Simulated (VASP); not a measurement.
# LiTaO3 (lda) (R3c) in VASP: single point with LDA

Aim: the single point of LiTaO3 (lda) with LDA.

All numbers are computed with VASP 6.6.1; they aren't measurements. Logs are shortened: lines on timing, memory, paths and dates and some standing lists are left out, and cuts for length are marked.

### Step 1. The cell of the first run

Symmetry: R3c, No. 161, trigonal system. The conventional cell has a = 5.073 Å, b = 5.073 Å, c = 13.654 Å, α = 90.00°, β = 90.00°, γ = 120.00°. Within 2.6 Å of Li (site symmetry 3) lie 6 O at 1.99 to 2.25 Å. Ta (site symmetry 3) has 6 O at 1.91 to 2.04 Å within 2.5 Å. Within 2.5 Å of O (site symmetry 1) lie 2 Ta at 1.91 to 2.04 Å and 2 Li at 1.99 to 2.25 Å.

### Step 2. Single point, LDA

Contents of INCAR:

```
ALGO = Normal ; EDIFF = 1E-6
ENCUT = 750 ; GGA_COMPAT = False
ISIF = 2 ; ISMEAR = 0
LASPH = True ; LCHARG = True
LELF = True ; LREAL = False
LVHAR = True ; LWAVE = False
NBANDS = 43 ; NELM = 120
PREC = Accurate ; SIGMA = 0.02
```

Contents of KPOINTS:

```
k-points
0
Gamma
  6 6 6
```

Contents of POSCAR:

```
LiTaO3
1.0
    2.5363413745      1.4643573737      4.5513624780
   -2.5363413745      1.4643573737      4.5513624780
    0.0000000000     -2.9287147523      4.5513624764
Li Ta O
2 2 6
Direct
    0.7165380729      0.7165380729      0.7165380729
    0.2165380729      0.2165380729      0.2165380729
    1.0007765953      1.0007765953      1.0007765953
    0.5007765953      0.5007765953      0.5007765953
    0.2754969467      0.6293660783      0.8867223068
    0.6293660783      0.8867223068      0.2754969467
    0.8867223068      0.2754969467      0.6293660783
    0.3867223068      0.1293660783      0.7754969467
    0.7754969467      0.3867223068      0.1293660783
    0.1293660783      0.7754969467      0.3867223068
```

Potentials or basis: VASP PAW LDA potentials, release 64 (Li_sv, Ta_pv, O).

On the command line:

```bash
cat potpaw_LDA.64/Li_sv/POTCAR potpaw_LDA.64/Ta_pv/POTCAR potpaw_LDA.64/O/POTCAR > POTCAR
mpirun -np 1 vasp_std > vasp.out
```

OUTCAR:

```text
EDIFF = 1E-6
   ENCUT = 750
   ISIF = 2
   ISMEAR = 0
   LASPH = True
   LREAL = False
   NELM = 120
   PREC = Accurate

 ion  position               nearest neighbor table
   1  0.717  0.717  0.717-   8 1.99   9 1.99  10 1.99   6 2.25   7 2.25   5 2.25   4 2.95   3 3.00
                             3 3.00   3 3.00
   2  0.217  0.217  0.217-   6 1.99   7 1.99   5 1.99   8 2.25   9 2.25  10 2.25   3 2.95   4 3.00
                             4 3.00   4 3.00
   3  0.001  0.001  0.001-   5 1.91   7 1.91   6 1.91   9 2.04  10 2.04   8 2.04   2 2.95   1 3.00
                             1 3.00   1 3.00
   4  0.501  0.501  0.501-  10 1.91   9 1.91   8 1.91   7 2.04   5 2.04   6 2.04   1 2.95   2 3.00
                             2 3.00   2 3.00
   5  0.275  0.629  0.887-   3 1.91   2 1.99   4 2.04   1 2.25
   6  0.629  0.887  0.275-   3 1.91   2 1.99   4 2.04   1 2.25
   7  0.887  0.275  0.629-   3 1.91   2 1.99   4 2.04   1 2.25
   8  0.387  0.129  0.775-   4 1.91   1 1.99   3 2.04   2 2.25
   9  0.775  0.387  0.129-   4 1.91   1 1.99   3 2.04   2 2.25
  10  0.129  0.775  0.387-   4 1.91   1 1.99   3 2.04   2 2.25

  LATTYP: Found a trigonal (rhomboedric) cell.
 ALAT       =     5.4122334107
 COS(alpha) =     0.5607696187

  Lattice vectors:

 A1 = (   2.5363413745,   1.4643573737,   4.5513624780)
 A2 = (  -2.5363413745,   1.4643573737,   4.5513624780)
 A3 = (   0.0000000000,  -2.9287147523,   4.5513624764)

Analysis of symmetry for initial positions (statically):
=====================================================================
 Subroutine PRICEL returns:
 Original cell was already a primitive cell.

 Routine SETGRP: Setting up the symmetry group for a
 trigonal (rhombohedral) supercell.

 Subroutine GETGRP returns: Found  6 space group operations
 (whereof  3 operations were pure point group operations)
 out of a pool of 12 trial point group operations.

The static configuration has the point symmetry C_3 .
 The point group associated with its full space group is C_3v.

Analysis of symmetry for dynamics (positions and initial velocities):
=====================================================================
 Subroutine PRICEL returns:
 Original cell was already a primitive cell.

 Routine SETGRP: Setting up the symmetry group for a
 trigonal (rhombohedral) supercell.

 Subroutine GETGRP returns: Found  6 space group operations
 (whereof  3 operations were pure point group operations)
 out of a pool of 12 trial point group operations.

The dynamic configuration has the point symmetry C_3 .
 The point group associated with its full space group is C_3v.

 Subroutine INISYM returns: Found  6 space group operations
 (whereof  3 operations are pure point group operations),
 and found     1 'primitive' translations

----------------------------------------------------------------------------------------

                                     Primitive cell

  volume of cell :     101.4256

  direct lattice vectors                    reciprocal lattice vectors
     2.536341375  1.464357374  4.551362478     0.197134347  0.113815568  0.073238142
    -2.536341375  1.464357374  4.551362478    -0.197134347  0.113815568  0.073238142
     0.000000000 -2.928714752  4.551362476     0.000000000 -0.227631136  0.073238142

  length of vectors
     5.412233411  5.412233411  5.412233411     0.239122897  0.239122897  0.239122897

  position of ions in fractional coordinates (direct lattice)
     0.716538073  0.716538073  0.716538073
     0.216538073  0.216538073  0.216538073
     0.000776595  0.000776595  0.000776595
     0.500776595  0.500776595  0.500776595
     0.275496947  0.629366078  0.886722307
     0.629366078  0.886722307  0.275496947
     0.886722307  0.275496947  0.629366078
     0.386722307  0.129366078  0.775496947
     0.775496947  0.386722307  0.129366078
     0.129366078  0.775496947  0.386722307

  ion indices of the primitive-cell ions
   primitive index   ion index
                 1           1
                 2           2
                 3           3
                 4           4
                 5           5
                 6           6
                 7           7
                 8           8
                 9           9
                10          10

----------------------------------------------------------------------------------------

 KPOINTS: k-points

Automatic generation of k-mesh.
 Grid dimensions read from file:
 generate k-points for:    6    6    6

 Generating k-lattice:

  Cartesian coordinates                     Fractional coordinates (reciprocal lattice)
     0.032855724  0.018969261  0.012206357     0.166666667  0.000000000  0.000000000
    -0.032855724  0.018969261  0.012206357     0.000000000  0.166666667  0.000000000
     0.000000000 -0.037938523  0.012206357    -0.000000000 -0.000000000  0.166666667

  Length of vectors
     0.039853816  0.039853816  0.039853816

  Shift w.r.t. Gamma in fractional coordinates (k-lattice)
     0.000000000  0.000000000  0.000000000

 Subroutine IBZKPT returns following result:
 ===========================================

 Found     32 irreducible k-points:

 Following reciprocal coordinates:
            Coordinates               Weight
  0.000000  0.000000  0.000000      1.000000
  0.166667  0.000000  0.000000      6.000000
  0.333333  0.000000  0.000000      6.000000
  0.500000 -0.000000  0.000000      3.000000
  0.166667  0.166667  0.000000      6.000000
  0.333333  0.166667 -0.000000     12.000000
[... 16 lines left out ...]
  0.500000  0.500000  0.166667      6.000000
 -0.333333  0.500000  0.166667     12.000000
 [... further k-points ...]
   k-points           NKPTS =     32   k-points in BZ     NKDIM =     32   number of bands    NBANDS=     43
   number of dos      NEDOS =    301   number of ions     NIONS =     10
   total plane-waves  NPLWV = 110592
   dimension x,y,z NGX =    48 NGY =   48 NGZ =   48
   dimension x,y,z NGXF=    96 NGYF=   96 NGZF=   96
   ions per type =               2   2   6
   NGX,Y,Z   is equivalent  to a cutoff of  14.74, 14.74, 14.74 a.u.
   NGXF,Y,Z  is equivalent  to a cutoff of  29.49, 29.49, 29.49 a.u.
 SYSTEM =  unknown system
   PREC   = accura    normal or accurate (medium, high low for compatibility)
   ISTART =      0    job   : 0-new  1-cont  2-samecut
   ICHARG =      2    charge: 1-file 2-atom 10-const
   ISPIN  =      1    spin polarized calculation?
   LNONCOLLINEAR =      F non collinear calculations
   LSORBIT =      F    spin-orbit coupling
   LASPH  =      T    aspherical Exc in radial PAW
   ENCUT  =  750.0 eV  55.12 Ry    7.42 a.u.  12.09 12.09 12.09*2*pi/ulx,y,z
   NELM   =    120;   NELMIN=  2; NELMDL= -5     # of ELM steps
   EDIFF  = 0.1E-05   stopping-criterion for ELM
   LREAL  =      F    real-space projection
   EDIFFG = 0.1E-04   stopping-criterion for IOM
   NSW    =      0    number of steps for IOM
   IBRION =     -1    ionic relax: 0-MD 1-quasi-New 2-CG
   NFREE  =      0    steps in history (QN), initial steepest desc. (CG)
   ISIF   =      2    stress and relaxation
   ISYM   =      2    0-nonsym 1-usesym 2-fastsym
   POTIM  = 0.5000    time-step for ionic-motion
   TEBEG  =    0.0;   TEEND  =   0.0 temperature during run
   PSTRESS=    0.0 pullay stress
   NELECT =      64.0000    total number of electrons
   NUPDOWN=      -1.0000    fix difference up-down
   EMIN   =  10.00;   EMAX   =-10.00  energy-range for DOS
   EFERMI =   0.00;   METHOD = LEGACY
   ISMEAR =     0;   SIGMA  =   0.02  broadening in eV -4-tet -1-fermi 0-gaus
   EFERMI_NEDOS =   21; number of points for ismear=-14 and -15
   IALGO  =     38    algorithm
   IMIX   =      4    mixing-type and parameters
     AMIX     =   0.40;   BMIX     =  1.00
     AMIX_MAG =   1.60;   BMIX_MAG =  1.00
  volume/ion in A,a.u.               =      10.14        68.45
  Fermi-wavevector in a.u.,A,eV,Ry     =   1.404168  2.653492 26.826432  1.971687
  Thomas-Fermi vector in A             =   2.526757
   LORBIT       =      0    0 simple, 1 ext, 2 COOP (PROOUT), +10 PAW based schemes
   GGA     = CA    functional components
   LHFCALC =     F    Hartree Fock is set to
   AEXX    =    0.0000 exact exchange contribution
   IVDW    =     0    specifies the selected vdW correction
   LEPSILON=     F    determine dielectric tensor
   LRPA    =     F    only Hartree local field effects (RPA)
 non-spin polarized calculation
 Gauss-broadening in eV      SIGMA  =   0.02
  energy-cutoff  :      750.00
  volume of cell :      101.43
 maximum number of plane-waves:      4757
   NGX = 25   NGY = 25   NGZ = 25

 number of electron      64.0000008 magnetization

 Free energy of the ion-electron system (eV)
  ---------------------------------------------------
  ext. energy  EPLUGINS =         0.00000000
  ---------------------------------------------------
  free energy    TOTEN  =       -91.96077406 eV

  energy without entropy =      -91.96077406  energy(sigma->0) =      -91.96077406

 E-fermi :   2.0752     XC(G=0): -11.6037

 val. band max:        1.8235583052   @ k =   0.1667   0.1667   0.1667
 cond. band min:       5.5990221171   @ k =   0.0000   0.0000   0.0000
 fundamental gap:      3.7754638119
 Fermi energy:         2.0752385350

 k-point     1 :       0.0000    0.0000    0.0000
  band No.  band energies     occupation
      1     -39.4952      2.00000
      2     -39.4909      2.00000
      3     -31.5705      2.00000
      4     -31.5705      2.00000
      5     -31.5427      2.00000
      6     -31.4380      2.00000
[... 35 lines left out ...]
     42      12.2727      0.00000
     43      13.6102      0.00000

 k-point     2 :       0.1667    0.0000    0.0000
  band No.  band energies     occupation
      1     -39.4950      2.00000
      2     -39.4912      2.00000
      3     -31.5630      2.00000
      4     -31.5620      2.00000
      5     -31.5318      2.00000
      6     -31.4479      2.00000
[... 35 lines left out ...]
     42      12.5772      0.00000
     43      13.4485      0.00000

 k-point     3 :       0.3333    0.0000    0.0000
  band No.  band energies     occupation
      1     -39.4943      2.00000
      2     -39.4920      2.00000
      3     -31.5411      2.00000
      4     -31.5385      2.00000
      5     -31.5026      2.00000
      6     -31.4743      2.00000
[... 35 lines left out ...]
     42      12.8584      0.00000
     43      13.2627      0.00000

 k-point     4 :       0.5000   -0.0000    0.0000
  band No.  band energies     occupation
      1     -39.4932      2.00000
      2     -39.4932      2.00000
      3     -31.5088      2.00000
      4     -31.5088      2.00000
      5     -31.5058      2.00000
      6     -31.5058      2.00000
[... 863 lines left out ...]
     42      12.4012      0.00000
     43      12.7095      0.00000

 k-point    23 :       0.5000    0.5000    0.1667
  band No.  band energies     occupation
      1     -39.4939      2.00000
      2     -39.4925      2.00000
      3     -31.5707      2.00000
      4     -31.5685      2.00000
      5     -31.5522      2.00000
      6     -31.4408      2.00000
[... 35 lines left out ...]
     42      12.2558      0.00000
     43      12.4313      0.00000

 k-point    24 :      -0.3333    0.5000    0.1667
  band No.  band energies     occupation
      1     -39.4936      2.00000
      2     -39.4928      2.00000
      3     -31.5787      2.00000
      4     -31.5756      2.00000
      5     -31.5313      2.00000
      6     -31.4586      2.00000
[... 35 lines left out ...]
     42      12.1740      0.00000
     43      12.7438      0.00000

 [... further k-points ...]

------------------------ aborting loop because EDIFF is reached ----------------------------------------

  FORCE on cell =-STRESS in cart. coord.  units (eV):
  Direction    XX          YY          ZZ          XY          YZ          ZX
  --------------------------------------------------------------------------------------
  -------------------------------------------------------------------------------------
  Total        0.8556753      0.8556753      0.8123416      0.0000000      0.0000000      0.0000000
  in kB       13.5167446     13.5167446     12.8322199      0.0000000      0.0000000      0.0000000
  external PRESSURE =      13.2885697 kB  Pullay stress =       0.0000000 kB

 VOLUME and BASIS-vectors are now :
 -----------------------------------------------------------------------------
  energy-cutoff  :      750.00
  volume of cell :      101.43
      direct lattice vectors                 reciprocal lattice vectors
     2.536341375  1.464357374  4.551362478     0.197134347  0.113815568  0.073238142
    -2.536341375  1.464357374  4.551362478    -0.197134347  0.113815568  0.073238142
     0.000000000 -2.928714752  4.551362476     0.000000000 -0.227631136  0.073238142

 POSITION                                       TOTAL-FORCE (eV/Angst)
 -----------------------------------------------------------------------------------
      0.00000     -0.00000      9.78367        -0.000000     -0.000000      0.002129
      0.00000     -0.00000      2.95663        -0.000000     -0.000000      0.002129
      0.00000     -0.00000      0.01060        -0.000000     -0.000000      0.061846
      0.00000     -0.00000      6.83765        -0.000000     -0.000000      0.061846
     -0.89753     -1.27191      8.15415         0.086036     -0.038392     -0.021325
     -0.65274      1.41324      8.15415        -0.076267     -0.055313     -0.021325
      1.55028     -0.14133      8.15415        -0.009769      0.093706     -0.021325
      0.65274     -1.51547      5.87847         0.076267     -0.055313     -0.021325
      0.98607      1.32303      5.87847         0.009769      0.093706     -0.021325
     -1.63881      0.19244      5.87847        -0.086036     -0.038392     -0.021325
 -----------------------------------------------------------------------------------
    total drift:                               -0.000000      0.000000      0.000751

  FREE ENERGIE OF THE ION-ELECTRON SYSTEM (eV)
  ---------------------------------------------------
  free  energy   TOTEN  =       -91.9607740610 eV

  energy  without entropy=      -91.9607740610  energy(sigma->0) =      -91.96077406
```

Wall time 2.5 min (1 thread of Intel Xeon Platinum 8559C (Emerald Rapids), shared host); peak memory 0.38 GiB.

Results:

* Free energy: -91.9608 eV
* Pressure: 1.3 GPa
* Largest force: 0.097 eV/Å
* Band gap on the k mesh: 3.78 eV, indirect (least direct gap 3.80 eV)

Forces in eV/Å, atoms in the order of the input:
```
Li   0.000  0.000  0.002
Li   0.000  0.000  0.002
Ta   0.000  0.000  0.062
Ta   0.000  0.000  0.062
O    0.086 -0.038 -0.021
O   -0.076 -0.055 -0.021
O   -0.010  0.094 -0.021
O    0.076 -0.055 -0.021
O    0.010  0.094 -0.021
O   -0.086 -0.038 -0.021
```

Levels at points of the mesh, in eV from the valence-band top:
```csv
k point,band 29,band 30,band 31,band 32,band 33,band 34,band 35,band 36
"(0.00, 0.00, 0.00)",-0.49,-0.30,-0.03,-0.03,3.78,3.78,4.11,5.90
"(0.50, 0.00, 0.00)",-0.35,-0.35,-0.24,-0.24,4.64,4.64,5.34,5.34
"(0.50, 0.50, 0.00)",-0.85,-0.54,-0.41,-0.31,3.82,4.45,5.08,5.25
"(0.50, 0.50, 0.50)",-0.30,-0.30,-0.30,-0.30,5.25,5.25,5.56,5.56
```

Caveat: spin-orbit coupling is left out, which moves the levels of the heavy elements.
